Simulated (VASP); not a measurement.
# SiC (F-43m) in VASP: a series of runs

The runs below take SiC through single point, with PBE.

Program: VASP 6.6.1. These are calculated values, not measurements. Logs are shortened: lines on timing, memory, paths and dates and some standing lists are left out, and cuts for length are marked.

## Step 1: The cell of the first run

Symmetry: F-43m, No. 216, cubic system. Conventional cell: a = 4.239 Å, b = 4.239 Å, c = 4.239 Å, α = 90.00°, β = 90.00°, γ = 90.00°. Within 2.4 Å of Si (site symmetry -43m) lie 4 C at 1.84 Å. C (site symmetry -43m) has 4 Si at 1.84 Å within 2.4 Å.

## Step 2: Single point, PBE

The input, INCAR:

```
  ALGO = Normal
  EDIFF = 1E-6
  ENCUT = 600
  GGA = PE
  GGA_COMPAT = F
  ISIF = 2
  ISMEAR = 0
  LASPH = T
  LCHARG = F
  LREAL = F
  LWAVE = F
  NBANDS = 11
  NELM = 120
  PREC = Accurate
  SIGMA = 0.01
```

The input, KPOINTS:

```
k-points
0
Gamma
  8 8 8
```

The input, POSCAR:

```
SiC
1.0
    0.0000000000      2.1192710523      2.1192710523
    2.1192710523      0.0000000000      2.1192710523
    2.1192710523      2.1192710523      0.0000000000
Si C
1 1
Direct
    0.0000000000      0.0000000000      0.0000000000
    0.2500000000      0.2500000000      0.2500000000
```

Potentials or basis: VASP PAW PBE potentials, release 64 (Si, C).

On the command line:

```console
> cat potpaw_PBE.64/Si/POTCAR potpaw_PBE.64/C/POTCAR > POTCAR
> mpirun -np 1 vasp_std > vasp.out
```

OUTCAR:

```text
EDIFF = 1E-6
   ENCUT = 600
   GGA = PE
   ISIF = 2
   ISMEAR = 0
   LASPH = T
   LREAL = F
   NELM = 120
   PREC = Accurate

 ion  position               nearest neighbor table
   1  0.000  0.000  0.000-   2 1.84   2 1.84   2 1.84   2 1.84
   2  0.250  0.250  0.250-   1 1.84   1 1.84   1 1.84   1 1.84

  LATTYP: Found a face centered cubic cell.
 ALAT       =     4.2385421046

  Lattice vectors:

 A1 = (   0.0000000000,   2.1192710523,   2.1192710523)
 A2 = (   2.1192710523,   0.0000000000,   2.1192710523)
 A3 = (   2.1192710523,   2.1192710523,   0.0000000000)

Analysis of symmetry for initial positions (statically):
=====================================================================
 Subroutine PRICEL returns:
 Original cell was already a primitive cell.

 Routine SETGRP: Setting up the symmetry group for a
 face centered cubic supercell.

 Subroutine GETGRP returns: Found 24 space group operations
 (whereof 24 operations were pure point group operations)
 out of a pool of 48 trial point group operations.

The static configuration has the point symmetry T_d .

Analysis of symmetry for dynamics (positions and initial velocities):
=====================================================================
 Subroutine PRICEL returns:
 Original cell was already a primitive cell.

 Routine SETGRP: Setting up the symmetry group for a
 face centered cubic supercell.

 Subroutine GETGRP returns: Found 24 space group operations
 (whereof 24 operations were pure point group operations)
 out of a pool of 48 trial point group operations.

The dynamic configuration has the point symmetry T_d .

 Subroutine INISYM returns: Found 24 space group operations
 (whereof 24 operations are pure point group operations),
 and found     1 'primitive' translations

----------------------------------------------------------------------------------------

                                     Primitive cell

  volume of cell :      19.0366

  direct lattice vectors                    reciprocal lattice vectors
     0.000000000  2.119271052  2.119271052    -0.235930180  0.235930180  0.235930180
     2.119271052  0.000000000  2.119271052     0.235930180 -0.235930180  0.235930180
     2.119271052  2.119271052  0.000000000     0.235930180  0.235930180 -0.235930180

  length of vectors
     2.997101865  2.997101865  2.997101865     0.408643058  0.408643058  0.408643058

  position of ions in fractional coordinates (direct lattice)
     0.000000000  0.000000000  0.000000000
     0.250000000  0.250000000  0.250000000

  ion indices of the primitive-cell ions
   primitive index   ion index
                 1           1
                 2           2

----------------------------------------------------------------------------------------

 KPOINTS: k-points

Automatic generation of k-mesh.
 Grid dimensions read from file:
 generate k-points for:    8    8    8

 Generating k-lattice:

  Cartesian coordinates                     Fractional coordinates (reciprocal lattice)
    -0.029491272  0.029491272  0.029491272     0.125000000  0.000000000  0.000000000
     0.029491272 -0.029491272  0.029491272     0.000000000  0.125000000  0.000000000
     0.029491272  0.029491272 -0.029491272     0.000000000  0.000000000  0.125000000

  Length of vectors
     0.051080382  0.051080382  0.051080382

  Shift w.r.t. Gamma in fractional coordinates (k-lattice)
     0.000000000  0.000000000  0.000000000

 Subroutine IBZKPT returns following result:
 ===========================================

 Found     29 irreducible k-points:

 Following reciprocal coordinates:
            Coordinates               Weight
  0.000000  0.000000  0.000000      1.000000
  0.125000  0.000000  0.000000      8.000000
  0.250000  0.000000  0.000000      8.000000
  0.375000  0.000000  0.000000      8.000000
  0.500000  0.000000  0.000000      4.000000
  0.125000  0.125000  0.000000      6.000000
[... 16 lines left out ...]
  0.500000  0.250000  0.125000     48.000000
 -0.375000  0.250000  0.125000     24.000000
 [... further k-points ...]
   k-points           NKPTS =     29   k-points in BZ     NKDIM =     29   number of bands    NBANDS=     11
   number of dos      NEDOS =    301   number of ions     NIONS =      2
   total plane-waves  NPLWV =  13824
   dimension x,y,z NGX =    24 NGY =   24 NGZ =   24
   dimension x,y,z NGXF=    48 NGYF=   48 NGZF=   48
   ions per type =               1   1
   NGX,Y,Z   is equivalent  to a cutoff of  13.31, 13.31, 13.31 a.u.
   NGXF,Y,Z  is equivalent  to a cutoff of  26.63, 26.63, 26.63 a.u.
 SYSTEM =  unknown system
   PREC   = accura    normal or accurate (medium, high low for compatibility)
   ISTART =      0    job   : 0-new  1-cont  2-samecut
   ICHARG =      2    charge: 1-file 2-atom 10-const
   ISPIN  =      1    spin polarized calculation?
   LNONCOLLINEAR =      F non collinear calculations
   LSORBIT =      F    spin-orbit coupling
   LASPH  =      T    aspherical Exc in radial PAW
   ENCUT  =  600.0 eV  44.10 Ry    6.64 a.u.   5.99  5.99  5.99*2*pi/ulx,y,z
   NELM   =    120;   NELMIN=  2; NELMDL= -5     # of ELM steps
   EDIFF  = 0.1E-05   stopping-criterion for ELM
   LREAL  =      F    real-space projection
[... 7 lines left out ...]
   TEBEG  =    0.0;   TEEND  =   0.0 temperature during run
   PSTRESS=    0.0 pullay stress
   NELECT =       8.0000    total number of electrons
   NUPDOWN=      -1.0000    fix difference up-down
   EMIN   =  10.00;   EMAX   =-10.00  energy-range for DOS
   EFERMI =   0.00;   METHOD = LEGACY
   ISMEAR =     0;   SIGMA  =   0.01  broadening in eV -4-tet -1-fermi 0-gaus
   EFERMI_NEDOS =   21; number of points for ismear=-14 and -15
   IALGO  =     38    algorithm
   IMIX   =      4    mixing-type and parameters
     AMIX     =   0.40;   BMIX     =  1.00
     AMIX_MAG =   1.60;   BMIX_MAG =  1.00
  volume/ion in A,a.u.               =       9.52        64.23
  Fermi-wavevector in a.u.,A,eV,Ry     =   1.226239  2.317255 20.458552  1.503661
  Thomas-Fermi vector in A             =   2.361247
   LORBIT       =      0    0 simple, 1 ext, 2 COOP (PROOUT), +10 PAW based schemes
   GGA     = PE    functional components
   LHFCALC =     F    Hartree Fock is set to
   AEXX    =    0.0000 exact exchange contribution
   IVDW    =     0    specifies the selected vdW correction
   LEPSILON=     F    determine dielectric tensor
   LRPA    =     F    only Hartree local field effects (RPA)
 non-spin polarized calculation
 Gauss-broadening in eV      SIGMA  =   0.01
  energy-cutoff  :      600.00
  volume of cell :       19.04
 maximum number of plane-waves:       652
   NGX = 11   NGY = 11   NGZ = 11

 number of electron       7.9999999 magnetization

 Free energy of the ion-electron system (eV)
  ---------------------------------------------------
  ext. energy  EPLUGINS =         0.00000000
  ---------------------------------------------------
  free energy    TOTEN  =       -14.91834842 eV

  energy without entropy =      -14.91834842  energy(sigma->0) =      -14.91834842

 E-fermi :   9.1327     XC(G=0): -11.7239

 val. band max:        9.0702005354   @ k =   0.0000   0.0000   0.0000
 cond. band min:      10.3442327760   @ k =   0.5000   0.5000   0.0000
 fundamental gap:      1.2740322406
 Fermi energy:         9.1326816039

 k-point     1 :       0.0000    0.0000    0.0000
  band No.  band energies     occupation
      1      -7.0027      2.00000
      2       9.0702      2.00000
      3       9.0702      2.00000
      4       9.0702      2.00000
      5      16.2895      0.00000
      6      16.9829      0.00000
      7      16.9829      0.00000
      8      16.9829      0.00000
      9      24.0783      0.00000
     10      24.0783      0.00000
     11      26.8800      0.00000

 k-point     2 :       0.1250    0.0000    0.0000
  band No.  band energies     occupation
      1      -6.6773      2.00000
      2       7.5600      2.00000
      3       8.8668      2.00000
      4       8.8668      2.00000
      5      16.3327      0.00000
      6      17.3491      0.00000
      7      17.3491      0.00000
      8      17.6938      0.00000
      9      22.7688      0.00000
     10      22.7688      0.00000
     11      25.8203      0.00000

 k-point     3 :       0.2500    0.0000    0.0000
  band No.  band energies     occupation
      1      -5.7234      2.00000
      2       4.6275      2.00000
      3       8.4560      2.00000
      4       8.4560      2.00000
      5      15.8087      0.00000
      6      17.5166      0.00000
      7      17.5166      0.00000
      8      19.1788      0.00000
      9      22.6614      0.00000
     10      22.6614      0.00000
     11      24.9803      0.00000

 k-point     4 :       0.3750    0.0000    0.0000
  band No.  band energies     occupation
      1      -4.2578      2.00000
      2       1.7175      2.00000
      3       8.1239      2.00000
      4       8.1239      2.00000
      5      15.4104      0.00000
      6      16.9448      0.00000
      7      16.9448      0.00000
      8      19.6414      0.00000
      9      24.8833      0.00000
     10      24.8833      0.00000
     11      25.5920      0.00000

 k-point     5 :       0.5000    0.0000    0.0000
  band No.  band energies     occupation
      1      -3.1157      2.00000
      2       0.0635      2.00000
      3       8.0031      2.00000
      4       8.0031      2.00000
      5      15.2774      0.00000
      6      16.6431      0.00000
      7      16.6431      0.00000
      8      19.5904      0.00000
      9      26.3274      0.00000
     10      27.1968      0.00000
     11      27.1968      0.00000
[... 211 lines left out ...]
 k-point    21 :       0.5000    0.5000    0.0000
  band No.  band energies     occupation
      1      -1.5793      2.00000
      2       1.0000      2.00000
      3       5.7250      2.00000
      4       5.7250      2.00000
      5      10.3442      0.00000
      6      13.6939      0.00000
      7      24.0978      0.00000
      8      24.0978      0.00000
      9      25.0167      0.00000
     10      30.0783      0.00000
     11      32.5130      0.00000

 k-point    22 :       0.3750    0.2500    0.1250
  band No.  band energies     occupation
      1      -4.8938      2.00000
      2       4.4845      2.00000
      3       6.0753      2.00000
      4       7.7678      2.00000
      5      14.7242      0.00000
      6      17.2258      0.00000
      7      18.2360      0.00000
      8      19.8685      0.00000
      9      22.0236      0.00000
     10      25.8496      0.00000
     11      29.3765      0.00000

 k-point    23 :       0.5000    0.2500    0.1250
  band No.  band energies     occupation
      1      -3.4835      2.00000
      2       2.3083      2.00000
      3       5.3292      2.00000
      4       7.0666      2.00000
      5      14.5716      0.00000
      6      17.2581      0.00000
      7      18.9459      0.00000
      8      20.2265      0.00000
      9      23.2585      0.00000
     10      26.4452      0.00000
     11      29.4209      0.00000

 k-point    24 :      -0.3750    0.2500    0.1250
  band No.  band energies     occupation
      1      -2.4236      2.00000
      2       0.8536      2.00000
      3       5.2335      2.00000
      4       6.6962      2.00000
      5      14.4904      0.00000
      6      16.9394      0.00000
      7      19.8995      0.00000
      8      20.8420      0.00000
      9      23.3513      0.00000
     10      26.0665      0.00000
     11      29.4359      0.00000

 [... further k-points ...]

------------------------ aborting loop because EDIFF is reached ----------------------------------------

  FORCE on cell =-STRESS in cart. coord.  units (eV):
  Direction    XX          YY          ZZ          XY          YZ          ZX
  --------------------------------------------------------------------------------------
  -------------------------------------------------------------------------------------
  Total        2.9762426      2.9762426      2.9762426     -0.0000000     -0.0000000      0.0000000
  in kB      250.4894238    250.4894238    250.4894238     -0.0000000     -0.0000000      0.0000000
  external PRESSURE =     250.4894238 kB  Pullay stress =       0.0000000 kB

 VOLUME and BASIS-vectors are now :
 -----------------------------------------------------------------------------
  energy-cutoff  :      600.00
  volume of cell :       19.04
      direct lattice vectors                 reciprocal lattice vectors
     0.000000000  2.119271052  2.119271052    -0.235930180  0.235930180  0.235930180
     2.119271052  0.000000000  2.119271052     0.235930180 -0.235930180  0.235930180
     2.119271052  2.119271052  0.000000000     0.235930180  0.235930180 -0.235930180

 POSITION                                       TOTAL-FORCE (eV/Angst)
 -----------------------------------------------------------------------------------
      0.00000      0.00000      0.00000        -0.000000     -0.000000     -0.000000
      1.05964      1.05964      1.05964         0.000000      0.000000      0.000000
 -----------------------------------------------------------------------------------
    total drift:                                0.000000      0.000000      0.000000

  FREE ENERGIE OF THE ION-ELECTRON SYSTEM (eV)
  ---------------------------------------------------
  free  energy   TOTEN  =       -14.9183484202 eV

  energy  without entropy=      -14.9183484202  energy(sigma->0) =      -14.91834842
```

It took 3.8 s on 1 thread of Intel Xeon 8481C, shared host; peak memory 0.13 GiB.

Results:

* Free energy: -14.9183 eV
* Pressure: 25.0 GPa
* Band gap on the k mesh: 1.27 eV (least direct gap 4.62 eV)

Levels at points of the mesh, in eV from the valence-band top:
```
           k point  band 1  band 2  band 3  band 4  band 5  band 6  band 7  band 8  band 9
(0.00, 0.00, 0.00)  -16.07    0.00    0.00    0.00    7.22    7.91    7.91    7.91   15.01
(0.50, 0.00, 0.00)  -12.19   -9.01   -1.07   -1.07    6.21    7.57    7.57   10.52   17.26
(0.50, 0.50, 0.00)  -10.65   -8.07   -3.35   -3.35    1.27    4.62   15.03   15.03   15.95
```

Caveat: the cell stands under pressure. As with any semilocal functional, this PBE gap is likely too small.

## Step 3: Single point, PBE

This run uses another cell than the first one, of 11.59 Å³/atom.

The input, INCAR:

```
PREC = Accurate ; ENCUT = 600
EDIFF = 1E-6 ; ISMEAR = 0
SIGMA = 0.01 ; LREAL = False
LASPH = True ; NELM = 120
ALGO = Normal ; ISIF = 2
LWAVE = False ; LCHARG = False
GGA = PE ; NBANDS = 11
GGA_COMPAT = False
```

The input, KPOINTS:

```
regular mesh
0
Gamma
  8 8 8
```

The input, POSCAR:

```
SiC
1.0
    0.0000000000      2.2628889296      2.2628889296
    2.2628889296      0.0000000000      2.2628889296
    2.2628889296      2.2628889296      0.0000000000
Si C
1 1
Direct
    0.0000000000      0.0000000000      0.0000000000
    0.2500000000      0.2500000000      0.2500000000
```

Potentials or basis: VASP PAW PBE potentials, release 64 (Si, C).

On the command line:

```console
> cat potpaw_PBE.64/Si/POTCAR potpaw_PBE.64/C/POTCAR > POTCAR
> mpirun -np 1 vasp_std > vasp.out
```

Wall time 5.2 s (1 thread of Intel Xeon 8481C, shared host); peak memory 0.15 GiB.

Results (log left out):

```yaml
Free_energy: -14.9345 eV
Pressure: -17.3 GPa
Band_gap_on_the_k_mesh: 1.45 eV (least direct gap 4.42 eV)
```

Levels at points of the mesh, in eV from the valence-band top:
| k point | band 1 | band 2 | band 3 | band 4 | band 5 | band 6 | band 7 | band 8 |
| --- | --- | --- | --- | --- | --- | --- | --- | --- |
| (0.00, 0.00, 0.00) | -14.54 | 0.00 | 0.00 | 0.00 | 4.92 | 6.56 | 6.56 | 6.56 |
| (0.50, 0.00, 0.00) | -11.38 | -7.94 | -1.02 | -1.02 | 4.44 | 6.78 | 6.78 | 9.43 |
| (0.50, 0.50, 0.00) | -10.04 | -7.46 | -2.96 | -2.96 | 1.45 | 3.94 | 12.74 | 12.74 |

Caveat: the cell stands under tension. A k mesh can miss the band edges.
